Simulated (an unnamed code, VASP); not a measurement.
# BaHfO3: VASP beside the unnamed code

INCAR

```
PREC = Accurate
ENCUT = 520
EDIFF = 1E-7
ISMEAR = 0
SIGMA = 0.01
LREAL = False
LASPH = True
NELM = 100
ALGO = Normal
ISIF = 2
LWAVE = False
LCHARG = False
GGA = PE
NBANDS = 27
```

KPOINTS

```
regular mesh
0
Gamma
  6 6 6
```

File POSCAR:

```
BaHfO3
1.0
    4.2477465019      0.0000000000      0.0000000000
    0.0000000000      4.2477465019      0.0000000000
    0.0000000000      0.0000000000      4.2477133290
Ba Hf O
1 1 3
Direct
    0.5000000000      0.5000000000      0.9979803874
    0.0000000000      0.0000000000      0.4979931191
    0.0000000000      0.5000000000      0.4980209704
    0.5000000000      0.0000000000      0.4980209704
    0.0000000000      0.0000000000      0.9980063425
```

Input for the unnamed code:

```yaml
crystal:
  lattice:
    - [4.2477465019, 0.0, 0.0]
    - [0.0, 4.2477465019, 0.0]
    - [0.0, 0.0, 4.247713329]
  atoms:
    - { symbol: Ba, position: [0.5, 0.5, 0.9979803874] }
    - { symbol: Hf, position: [0.0, 0.0, 0.4979931191] }
    - { symbol: O, position: [0.0, 0.5, 0.4980209704] }
    - { symbol: O, position: [0.5, 0.0, 0.4980209704] }
    - { symbol: O, position: [0.0, 0.0, 0.9980063425] }
kpoints:
  mp_grid: { grid: [6, 6, 6] }
hamiltonian:
  xc: pbe
scf:
  occupations: { method: fixed }
  n_extra_bands: 5
output:
  forces: true
  stress: true
  eigenvalues: true
```

Alike in both runs: task single point; functional PBE; k mesh 6 × 6 × 6; no spin polarisation.

|  | VASP | unnamed code |
| --- | --- | --- |
| version | VASP 6.6.1 | unnamed code |
| potentials or method | VASP PAW PBE potentials, release 64 (Ba_sv, Hf_pv, O) | plane waves, PAW |
| plane-wave cutoff (eV) | 520 | 420 |
| occupations | gaussian, width 0.01 eV | fixed |
| valence electrons in the cell | 38 | 54 |

The unnamed code gave:

* gap on the k mesh at the Fermi level (eV): 3.56
* pressure (GPa): -4.3

Task: Which values does VASP return?

Result: gap on the k mesh at the Fermi level (eV): 3.47; pressure (GPa): -4.9.

VASP's potentials hold 38 valence electrons a cell and the unnamed code's 54, so a difference there can come from the potentials and not from the codes.

Spin-orbit coupling is off throughout.

How long it took:

- unnamed code: 5.3 s of wall time on 2 threads of an Arm Neoverse V1, started by `dft run input.yaml --threads 2 --pin off --max-ram 3686MiB --backend cpu --events-out ev --progress --plain --runs-dir out`.

Each run was timed once on a shared host, so it is rough. A run may also have computed things that aren't shown. The unnamed code was a development build.
